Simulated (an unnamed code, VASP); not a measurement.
## Two plane-wave programs on SnTe

```xyz
2
Lattice="0.0000 3.1260 3.1260 3.1260 0.0000 3.1260 3.1260 3.1260 0.0000" Properties=species:S:1:pos:R:3 pbc="T T T"
Sn   -0.0359    0.0000    0.0000
Te    3.1594    3.1260    3.1260
```

Change from the starting cell: mode 1 frozen in at -0.037 Å, equal normal strain along x, y and z -0.0250.

Alike in both runs: task single point; functional PBE; k mesh 10 × 10 × 10; occupations gaussian, width 0.03 eV; no spin polarisation.

```csv
,VASP,unnamed code
version,VASP 6.6.1,unnamed code
potentials or method,"VASP PAW PBE potentials, release 64 (Sn_d, Te)","scalar-relativistic, plane waves, PAW"
plane-wave cutoff (eV),520,420
valence electrons in the cell,20,30
```

The unnamed code gave:

| Property | Result |
| --- | --- |
| gap on the k mesh at the Fermi level (eV) | 0.24 |
| least direct gap on the mesh (eV) | 0.24 |
| pressure (GPa) | 3.6 |
| traceless stress, the component that is largest in VASP (GPa) | 0.10 |
| rms of the force components (eV/Å) | 0.023 |

Question: Estimate VASP's values.

Answer: gap on the k mesh at the Fermi level (eV): 0.24; least direct gap on the mesh (eV): 0.24; pressure (GPa): 3.6; traceless stress, the component that is largest in VASP (GPa): 0.10; rms of the force components (eV/Å): 0.024.

Atom by atom the forces differ by 0.001 eV/Å (rms over components). With one functional, cell and mesh, what is left measures potentials, basis and numerics. VASP's potentials hold 20 valence electrons a cell and the unnamed code's 30, so a difference there can come from the potentials and not from the codes.

Spin-orbit coupling is off throughout.

How long it took:

|  | VASP | unnamed code |
| --- | --- | --- |
| wall time | not given | 11 s |
| run on | 1 core | 1 thread |
| processor | Intel Xeon 6975P-C (Granite Rapids) | Arm Neoverse V1 |
| launch command | `mpirun -np 1 vasp_std > vasp.out` | `dft run input.yaml --threads 1 --pin off --max-ram 2048MiB --backend cpu --events-out ev --progress --plain --runs-dir out` |

Each time is that of a single run on a host shared with other jobs, which can slow it. A run may also have computed things that aren't shown. The unnamed code was a development build. These times show the scale of the cost.
